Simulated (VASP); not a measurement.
# Zn3N2 (Ia-3) in VASP: single point with PBE

Aim: the single point of Zn3N2 with PBE.

All numbers are computed with VASP 6.6.1; they aren't measurements. Logs are shortened: lines on timing, memory, paths and dates and some standing lists are left out, and cuts for length are marked.

## Step 1: The cell of the first run

It takes space group Ia-3 (No. 206, cubic). The conventional cell has a = 9.731 Å, b = 9.731 Å, c = 9.731 Å, α = 90.00°, β = 90.00°, γ = 90.00°. Zn (site symmetry 1) has 4 N at 1.99 to 2.29 Å and 5 Zn at 2.70 to 2.76 Å within 2.8 Å. Within 2.6 Å of N (site symmetry 2) lie 6 Zn at 1.99 to 2.29 Å. N (site symmetry -3) has 6 Zn at 2.11 Å within 2.8 Å.

## Step 2: Single point, PBE

The input, INCAR:

```
  PREC = Accurate
  ENCUT = 600
  EDIFF = 1E-6
  ISMEAR = 0
  SIGMA = 0.05
  LREAL = Auto
  LASPH = T
  NELM = 120
  ALGO = Normal
  ISIF = 2
  LWAVE = F
  LCHARG = F
  GGA = PE
  NBANDS = 210
  GGA_COMPAT = F
```

The input, KPOINTS:

```
Automatic mesh
0
Gamma
  4 4 4
```

The input, POSCAR:

```
Zn3N2
1.0
   -4.8657039417      4.8657039417      4.8657039417
    4.8657039417     -4.8657039417      4.8657039417
    4.8657039417      4.8657039417     -4.8657039417
Zn N
24 16
Direct
    0.2776446306      0.0265991075      0.0493832590
    0.7489544769      0.2223553694      0.2717386285
    0.0227841515      0.4734008925      0.7510455231
    0.4772158485      0.2282613715      0.4506167410
    0.4506167410      0.4772158485      0.2282613715
    0.0265991075      0.0493832590      0.2776446306
    0.2717386285      0.7489544769      0.2223553694
    0.4734008925      0.7510455231      0.0227841515
    0.7510455231      0.0227841515      0.4734008925
    0.2223553694      0.2717386285      0.7489544769
    0.0493832590      0.2776446306      0.0265991075
    0.2282613715      0.4506167410      0.4772158485
    0.5265991075      0.2489544769      0.9772158485
    0.7282613715      0.2510455231      0.7776446306
    0.9734008925      0.9506167410      0.7223553694
    0.5493832590      0.5227841515      0.7717386285
    0.5227841515      0.7717386285      0.5493832590
    0.9772158485      0.5265991075      0.2489544769
    0.2510455231      0.7776446306      0.7282613715
    0.7223553694      0.9734008925      0.9506167410
    0.2489544769      0.9772158485      0.5265991075
    0.7776446306      0.7282613715      0.2510455231
    0.9506167410      0.7223553694      0.9734008925
    0.7717386285      0.5493832590      0.5227841515
    0.7299988456      0.4799988456      0.2500000000
    0.7500000000      0.7700011544      0.0200011544
    0.0200011544      0.7500000000      0.7700011544
    0.2500000000      0.7299988456      0.4799988456
    0.4799988456      0.2500000000      0.7299988456
    0.7700011544      0.0200011544      0.7500000000
    0.2700011544      0.5200011544      0.7500000000
    0.2500000000      0.2299988456      0.9799988456
    0.9799988456      0.2500000000      0.2299988456
    0.7500000000      0.2700011544      0.5200011544
    0.5200011544      0.7500000000      0.2700011544
    0.2299988456      0.9799988456      0.2500000000
    0.5000000000      0.0000000000      0.0000000000
    0.0000000000      0.0000000000      0.5000000000
    0.0000000000      0.5000000000      0.0000000000
    0.5000000000      0.5000000000      0.5000000000
```

Potentials or basis: VASP PAW PBE potentials, release 64 (Zn, N).

Command:

```console
> cat potpaw_PBE.64/Zn/POTCAR potpaw_PBE.64/N/POTCAR > POTCAR
> mpirun -np 1 vasp_std > vasp.out
```

OUTCAR:

```text
PREC = Accurate
   ENCUT = 600
   EDIFF = 1E-6
   ISMEAR = 0
   LREAL = Auto
   LASPH = T
   NELM = 120
   ISIF = 2
   GGA = PE

 ion  position               nearest neighbor table
   1  0.278  0.027  0.049-  36 1.99  32 2.04  37 2.11  27 2.29  13 2.70  19 2.70  15 2.76  23 2.76
                             4 2.76
   2  0.749  0.222  0.272-  34 1.99  33 2.04  37 2.11  25 2.29  20 2.70  13 2.70  24 2.76  18 2.76
                             9 2.76
   3  0.023  0.473  0.751-  31 1.99  34 2.04  39 2.11  27 2.29  23 2.70  14 2.70  24 2.76  19 2.76
                            10 2.76
   4  0.477  0.228  0.451-  36 1.99  34 2.04  40 2.11  29 2.29  16 2.70  24 2.70  14 2.76  21 2.76
                             1 2.76
   5  0.451  0.477  0.228-  32 1.99  35 2.04  40 2.11  25 2.29  17 2.70  24 2.70  22 2.76  13 2.76
                            11 2.76
   6  0.027  0.049  0.278-  33 1.99  36 2.04  38 2.11  26 2.29  21 2.70  22 2.70  20 2.76  23 2.76
                            12 2.76
   7  0.272  0.749  0.222-  35 1.99  36 2.04  39 2.11  28 2.29  23 2.70  18 2.70  17 2.76  21 2.76
                             8 2.76
   8  0.473  0.751  0.023-  35 1.99  31 2.04  37 2.11  26 2.29  20 2.70  19 2.70  16 2.76  22 2.76
                             7 2.76
   9  0.751  0.023  0.473-  34 1.99  35 2.04  38 2.11  30 2.29  15 2.70  22 2.70  17 2.76  14 2.76
                             2 2.76
  10  0.222  0.272  0.749-  31 1.99  32 2.04  38 2.11  29 2.29  15 2.70  21 2.70  16 2.76  13 2.76
                             3 2.76
  11  0.049  0.278  0.027-  32 1.99  33 2.04  39 2.11  30 2.29  18 2.70  14 2.70  15 2.76  20 2.76
                             5 2.76
[... 25 lines left out ...]
                            15 2.76
  25  0.730  0.480  0.250-  22 1.99  18 1.99  24 2.04  13 2.04   5 2.29   2 2.29
  26  0.750  0.770  0.020-  16 1.99  23 1.99  20 2.04  22 2.04   8 2.29   6 2.29
  27  0.020  0.750  0.770-  24 1.99  15 1.99  23 2.04  19 2.04   3 2.29   1 2.29
  28  0.250  0.730  0.480-  19 1.99  21 1.99  17 2.04  18 2.04  12 2.29   7 2.29
  29  0.480  0.250  0.730-  14 1.99  13 1.99  16 2.04  21 2.04   4 2.29  10 2.29
  30  0.770  0.020  0.750-  17 1.99  20 1.99  15 2.04  14 2.04   9 2.29  11 2.29
[... 8 lines left out ...]
  39  0.000  0.500  0.000-  11 2.11  23 2.11  18 2.11   3 2.11   7 2.11  14 2.11
  40  0.500  0.500  0.500-   4 2.11   5 2.11  12 2.11  16 2.11  17 2.11  24 2.11

  LATTYP: Found a body centered cubic cell.
 ALAT       =     9.7314078834

  Lattice vectors:

 A1 = (  -4.8657039417,   4.8657039417,   4.8657039417)
 A2 = (   4.8657039417,  -4.8657039417,   4.8657039417)
 A3 = (   4.8657039417,   4.8657039417,  -4.8657039417)

Analysis of symmetry for initial positions (statically):
=====================================================================
 Subroutine PRICEL returns:
 Original cell was already a primitive cell.

 Routine SETGRP: Setting up the symmetry group for a
 body centered cubic supercell.

 Subroutine GETGRP returns: Found 24 space group operations
 (whereof  6 operations were pure point group operations)
 out of a pool of 48 trial point group operations.

The static configuration has the point symmetry S_6 .
 The point group associated with its full space group is T_h .

Analysis of symmetry for dynamics (positions and initial velocities):
=====================================================================
 Subroutine PRICEL returns:
 Original cell was already a primitive cell.

 Routine SETGRP: Setting up the symmetry group for a
 body centered cubic supercell.

 Subroutine GETGRP returns: Found 24 space group operations
 (whereof  6 operations were pure point group operations)
 out of a pool of 48 trial point group operations.

The dynamic configuration has the point symmetry S_6 .
 The point group associated with its full space group is T_h .

 Subroutine INISYM returns: Found 24 space group operations
 (whereof  6 operations are pure point group operations),
 and found     1 'primitive' translations

----------------------------------------------------------------------------------------

                                     Primitive cell

  volume of cell :     460.7836

  direct lattice vectors                    reciprocal lattice vectors
    -4.865703942  4.865703942  4.865703942     0.000000000  0.102760054  0.102760054
     4.865703942 -4.865703942  4.865703942     0.102760054  0.000000000  0.102760054
     4.865703942  4.865703942 -4.865703942     0.102760054  0.102760054  0.000000000

  length of vectors
     8.427646442  8.427646442  8.427646442     0.145324662  0.145324662  0.145324662

  position of ions in fractional coordinates (direct lattice)
     0.277644631  0.026599107  0.049383259
     0.748954477  0.222355369  0.271738629
     0.022784151  0.473400893  0.751045523
     0.477215849  0.228261371  0.450616741
     0.450616741  0.477215849  0.228261371
     0.026599107  0.049383259  0.277644631
[... 32 lines left out ...]
     0.000000000  0.500000000  0.000000000
     0.500000000  0.500000000  0.500000000

  ion indices of the primitive-cell ions
   primitive index   ion index
                 1           1
                 2           2
                 3           3
                 4           4
                 5           5
                 6           6
[... 32 lines left out ...]
                39          39
                40          40

----------------------------------------------------------------------------------------

 KPOINTS: Automatic mesh

Automatic generation of k-mesh.
 Grid dimensions read from file:
 generate k-points for:    4    4    4

 Generating k-lattice:

  Cartesian coordinates                     Fractional coordinates (reciprocal lattice)
     0.000000000  0.025690014  0.025690014     0.250000000  0.000000000  0.000000000
     0.025690014  0.000000000  0.025690014     0.000000000  0.250000000  0.000000000
     0.025690014  0.025690014  0.000000000     0.000000000  0.000000000  0.250000000

  Length of vectors
     0.036331166  0.036331166  0.036331166

  Shift w.r.t. Gamma in fractional coordinates (k-lattice)
     0.000000000  0.000000000  0.000000000

 Subroutine IBZKPT returns following result:
 ===========================================

 Found      8 irreducible k-points:

 Following reciprocal coordinates:
            Coordinates               Weight
  0.000000  0.000000  0.000000      1.000000
  0.250000  0.000000  0.000000     12.000000
  0.500000  0.000000  0.000000      6.000000
  0.250000  0.250000  0.000000     24.000000
  0.250000  0.250000  0.250000      2.000000
 -0.250000  0.250000  0.250000      6.000000
  0.500000  0.500000  0.250000     12.000000
  0.500000  0.500000  0.500000      1.000000
   k-points           NKPTS =      8   k-points in BZ     NKDIM =      8   number of bands    NBANDS=    210
   number of dos      NEDOS =    301   number of ions     NIONS =     40
   total plane-waves  NPLWV = 343000
   dimension x,y,z NGX =    70 NGY =   70 NGZ =   70
   dimension x,y,z NGXF=   140 NGYF=  140 NGZF=  140
   ions per type =              24  16
   NGX,Y,Z   is equivalent  to a cutoff of  13.81, 13.81, 13.81 a.u.
   NGXF,Y,Z  is equivalent  to a cutoff of  27.62, 27.62, 27.62 a.u.
 SYSTEM =  unknown system
   PREC   = accura    normal or accurate (medium, high low for compatibility)
   ISTART =      0    job   : 0-new  1-cont  2-samecut
   ICHARG =      2    charge: 1-file 2-atom 10-const
   ISPIN  =      1    spin polarized calculation?
   LNONCOLLINEAR =      F non collinear calculations
   LSORBIT =      F    spin-orbit coupling
   LASPH  =      T    aspherical Exc in radial PAW
   ENCUT  =  600.0 eV  44.10 Ry    6.64 a.u.  16.83 16.83 16.83*2*pi/ulx,y,z
   NELM   =    120;   NELMIN=  2; NELMDL= -5     # of ELM steps
   EDIFF  = 0.1E-05   stopping-criterion for ELM
   LREAL  =      T    real-space projection
   EDIFFG = 0.1E-04   stopping-criterion for IOM
   NSW    =      0    number of steps for IOM
   IBRION =     -1    ionic relax: 0-MD 1-quasi-New 2-CG
   NFREE  =      0    steps in history (QN), initial steepest desc. (CG)
   ISIF   =      2    stress and relaxation
   ISYM   =      2    0-nonsym 1-usesym 2-fastsym
   POTIM  = 0.5000    time-step for ionic-motion
   TEBEG  =    0.0;   TEEND  =   0.0 temperature during run
   PSTRESS=    0.0 pullay stress
   NELECT =     368.0000    total number of electrons
   NUPDOWN=      -1.0000    fix difference up-down
   EMIN   =  10.00;   EMAX   =-10.00  energy-range for DOS
   EFERMI =   0.00;   METHOD = LEGACY
   ISMEAR =     0;   SIGMA  =   0.05  broadening in eV -4-tet -1-fermi 0-gaus
   EFERMI_NEDOS =   21; number of points for ismear=-14 and -15
   IALGO  =     38    algorithm
   IMIX   =      4    mixing-type and parameters
     AMIX     =   0.40;   BMIX     =  1.00
     AMIX_MAG =   1.60;   BMIX_MAG =  1.00
  volume/ion in A,a.u.               =      11.52        77.74
  Fermi-wavevector in a.u.,A,eV,Ry     =   1.518886  2.870278 31.388828  2.307014
  Thomas-Fermi vector in A             =   2.627946
   LORBIT       =      0    0 simple, 1 ext, 2 COOP (PROOUT), +10 PAW based schemes
   GGA     = PE    functional components
   LHFCALC =     F    Hartree Fock is set to
   AEXX    =    0.0000 exact exchange contribution
   IVDW    =     0    specifies the selected vdW correction
   LEPSILON=     F    determine dielectric tensor
   LRPA    =     F    only Hartree local field effects (RPA)
 non-spin polarized calculation
 Gauss-broadening in eV      SIGMA  =   0.05
  energy-cutoff  :      600.00
  volume of cell :      460.78
 maximum number of plane-waves:     15444
 NGX is ok and might be reduce to    70

 number of electron     368.0000154 magnetization

 Free energy of the ion-electron system (eV)
  ---------------------------------------------------
  ext. energy  EPLUGINS =         0.00000000
  ---------------------------------------------------
  free energy    TOTEN  =      -154.86958187 eV

  energy without entropy =     -154.86779686  energy(sigma->0) =     -154.86868936

 E-fermi :   3.0808     XC(G=0): -11.6845

 val. band max:        3.0551800932   @ k =   0.0000   0.0000   0.0000
 cond. band min:       4.0497744886   @ k =   0.2500   0.0000   0.0000
 fundamental gap:      0.9945943954
 Fermi energy:         3.0807907453

 k-point     1 :       0.0000    0.0000    0.0000
  band No.  band energies     occupation
      1     -12.3562      2.00000
      2     -11.2838      2.00000
      3     -11.2838      2.00000
      4     -11.2383      2.00000
      5     -11.2383      2.00000
      6     -11.2383      2.00000
[... 1581 lines left out ...]
    195       7.5662      0.00000
    196       7.5662      0.00000
 [bands above 196 left out]

------------------------ aborting loop because EDIFF is reached ----------------------------------------

  FORCE on cell =-STRESS in cart. coord.  units (eV):
  Direction    XX          YY          ZZ          XY          YZ          ZX
  --------------------------------------------------------------------------------------
  -------------------------------------------------------------------------------------
  Total       15.2720003     15.2720003     15.2720003     -0.0000000     -0.0000000      0.0000000
  in kB       53.1018284     53.1018284     53.1018284     -0.0000000     -0.0000000      0.0000000
  external PRESSURE =      53.1018284 kB  Pullay stress =       0.0000000 kB

 VOLUME and BASIS-vectors are now :
 -----------------------------------------------------------------------------
  energy-cutoff  :      600.00
  volume of cell :      460.78
      direct lattice vectors                 reciprocal lattice vectors
    -4.865703942  4.865703942  4.865703942     0.000000000  0.102760054  0.102760054
     4.865703942 -4.865703942  4.865703942     0.102760054  0.000000000  0.102760054
     4.865703942  4.865703942 -4.865703942     0.102760054  0.102760054  0.000000000

 POSITION                                       TOTAL-FORCE (eV/Angst)
 -----------------------------------------------------------------------------------
     -0.98123      1.46180      1.24008        -0.005671     -0.002512      0.006203
     -1.24008      3.88448      3.40391        -0.006203     -0.005671      0.002512
      5.84693      1.46180     -1.24008         0.005671     -0.002512     -0.006203
      0.98123      3.40391      1.24008         0.005671      0.002512      0.006203
      1.24008      0.98123      3.40391         0.006203      0.005671      0.002512
      1.46180      1.24008     -0.98123        -0.002512      0.006203     -0.005671
[... 32 lines left out ...]
      2.43285     -2.43285      2.43285         0.000000      0.000000     -0.000000
      2.43285      2.43285      2.43285         0.000000      0.000000     -0.000000
 -----------------------------------------------------------------------------------
    total drift:                                0.000000      0.000000      0.000000

  FREE ENERGIE OF THE ION-ELECTRON SYSTEM (eV)
  ---------------------------------------------------
  free  energy   TOTEN  =      -154.8695818653 eV

  energy  without entropy=     -154.8677968599  energy(sigma->0) =     -154.86868936
```

It took 31 min on 1 thread of Intel Xeon 6975P-C (Granite Rapids), shared host; peak memory 1 GiB.

What came out:

* Free energy: -154.8696 eV
* Pressure: 5.3 GPa
* Largest force: 0.026 eV/Å
* Band gap on the k mesh: zero (filled and empty bands touch)

Forces in eV/Å, atoms in the order of the input:
```
Zn  -0.006 -0.003  0.006
Zn  -0.006 -0.006  0.003
Zn   0.006 -0.003 -0.006
Zn   0.006  0.003  0.006
Zn   0.006  0.006  0.003
Zn  -0.003  0.006 -0.006
Zn   0.003 -0.006 -0.006
Zn  -0.003 -0.006  0.006
Zn  -0.006  0.006 -0.003
Zn  -0.006  0.003 -0.006
Zn   0.006 -0.006 -0.003
Zn   0.003  0.006  0.006
Zn   0.003  0.006 -0.006
Zn  -0.003  0.006  0.006
Zn   0.003 -0.006  0.006
Zn  -0.006 -0.006 -0.003
Zn  -0.006 -0.003 -0.006
Zn  -0.006  0.003  0.006
Zn   0.006  0.006 -0.003
Zn   0.006  0.003 -0.006
Zn   0.006 -0.006  0.003
Zn   0.006 -0.003  0.006
Zn  -0.006  0.006  0.003
Zn  -0.003 -0.006 -0.006
N    0.000  0.000 -0.026
N    0.026  0.000  0.000
N    0.000  0.026  0.000
N   -0.026  0.000  0.000
N    0.000 -0.026  0.000
N    0.000  0.000  0.026
N    0.000  0.000  0.026
N   -0.026  0.000  0.000
N    0.000 -0.026  0.000
N    0.026  0.000  0.000
N    0.000  0.026  0.000
N    0.000  0.000 -0.026
N    0.000  0.000  0.000
N    0.000  0.000  0.000
N    0.000  0.000  0.000
N    0.000  0.000  0.000
```

Levels at points of the mesh, in eV from the Fermi level:
| k point | band 182 | band 183 | band 184 | band 185 | band 186 | band 187 |
| --- | --- | --- | --- | --- | --- | --- |
| (0.00, 0.00, 0.00) | -0.20 | -0.03 | -0.03 | -0.03 | 2.12 | 2.12 |
| (0.50, 0.00, 0.00) | -0.76 | -0.20 | -0.20 | 2.04 | 2.04 | 3.13 |
| (0.50, 0.50, 0.50) | -0.74 | -0.63 | -0.63 | 2.55 | 2.55 | 2.55 |

Caveat: the cell stands under pressure; semilocal functionals underestimate gaps, and a narrow one can read as zero.

The gap in the log of VASP goes by the Fermi energy; the results here count the filled bands.